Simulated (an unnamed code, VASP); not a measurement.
One calculation of FeS2, two programs

```
Fe S
1.0
     4.43375    0.00000    0.00000
     0.00000    5.41261    0.00000
     0.00000    0.00000    3.38745
Fe S
2 4
Direct
  0.50000 0.50000 0.50000
  0.00000 0.00000 0.00000
  0.29383 0.87478 0.50000
  0.70617 0.12522 0.50000
  0.20617 0.37478 0.00000
  0.79383 0.62522 0.00000
```

Alike in both runs: functional PBE; k mesh 4 × 4 × 6; occupations gaussian, width 0.1 eV; no spin polarisation.

The unnamed code relaxed the structure, and its values are those at the end. VASP's run is a single point on that final structure, the one shown.

```csv
,VASP,unnamed code
version,VASP 6.6.1,unnamed code
potentials or method,"VASP PAW PBE potentials, release 64 (Fe_sv, S)","scalar-relativistic, plane waves, PAW"
plane-wave cutoff (eV),690,420
valence electrons in the cell,56,56
```

```tsv
	VASP	unnamed code	unnamed code less VASP
gap on the k mesh at the Fermi level (eV)	0.92	0.92	+0.002
least direct gap on the mesh (eV)	1.22	1.22	+0.003
pressure (GPa)	-0.5	0.2	+0.68
rms of the force components (eV/Å)	0.019	0.014	-0.0050
```

The functional is the same, so the differences come from potentials, cutoffs and numerics.

Cost of the runs:

|  | unnamed code | VASP |
| --- | --- | --- |
| wall time | 30 s | not given |
| run on | 1 thread | 1 core |
| processor | Arm Neoverse V1 | Intel Xeon Platinum 8259CL (Skylake/Cascade Lake) |
| launch command | `dft run input.yaml --threads 1 --pin off --max-ram 2560MiB --backend cpu --events-out ev --progress --plain --runs-dir out` | `mpirun -np 1 vasp_std > vasp.out` |

Each time is that of a single run on a host shared with other jobs, which can slow it. The unnamed code's time covers its whole relaxation, of 5 steps. The unnamed code was a development build. These times show the scale of the cost.
